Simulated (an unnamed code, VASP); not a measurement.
One calculation of Rb, two programs

The input INCAR:

```
PREC = Accurate
ENCUT = 520
EDIFF = 1E-6
ISMEAR = 0
SIGMA = 0.15
LREAL = False
LASPH = True
NELM = 100
ALGO = Fast
ISIF = 2
LWAVE = False
LCHARG = False
GGA = PE
IVDW = 12
NBANDS = 16
```

The input KPOINTS:

```
Automatic mesh
0
Gamma
  12 12 6
```

Contents of POSCAR:

```
Rb
1.0
    2.5019332685     -4.3786205943      0.0000000000
    2.5019332685      4.3786205943      0.0000000000
    0.0000000000      0.0000000000      7.6545753930
Rb
2
Direct
    0.8359965595      0.1640034405      0.7500000000
    0.1640034405      0.8359965595      0.2500000000
```

Input for the unnamed code:

```yaml
crystal:
  lattice:
    - [2.5019332685, -4.3786205943, 0.0]
    - [2.5019332685, 4.3786205943, 0.0]
    - [0.0, 0.0, 7.654575393]
  atoms:
    - { symbol: Rb, position: [0.8359965595, 0.1640034405, 0.75] }
    - { symbol: Rb, position: [0.1640034405, 0.8359965595, 0.25] }
basis:
  ecutwfc: 420
kpoints:
  mp_grid: { grid: [12, 12, 6] }
hamiltonian:
  xc: pbe
  dispersion: d3bj
scf:
  occupations: { method: gaussian, width: 0.15 }
output:
  forces: true
  stress: true
  eigenvalues: true
```

Change from the starting cell: volume 83.856 Å^3 an atom, stretch along c over the lengths across it, relative to the relaxed cell 0.9411.

Alike in both runs: task single point; functional PBE; dispersion D3(BJ); k mesh 12 × 12 × 6; occupations gaussian, width 0.15 eV; no spin polarisation.

|  | VASP | unnamed code |
| --- | --- | --- |
| version | VASP 6.6.1 | unnamed code |
| potentials or method | VASP PAW PBE potentials, release 64 (Rb_sv) | scalar-relativistic, plane waves, PAW |
| plane-wave cutoff (eV) | 520 | 420 |
| valence electrons in the cell | 18 | 18 |

```tsv
	VASP	unnamed code	unnamed code less VASP
gap on the k mesh at the Fermi level (eV)	none	none	-
pressure (GPa)	0.1	0.1	0.00
traceless stress, the component that is largest in VASP (GPa)	0.18	0.18	0.000
```

A gap of «none» marks a metal or a gap that the smearing closes.

Time and hardware:

- unnamed code: 15 s of wall time on 1 thread of an Arm Neoverse V2, started by `dft run input.yaml --threads 1 --pin off --max-ram 2048MiB --backend cpu --events-out ev --progress --plain --runs-dir out`.

Each time is that of a single run on a shared host, so it is rough. A time includes anything else that the run computed. The unnamed code was a development build.
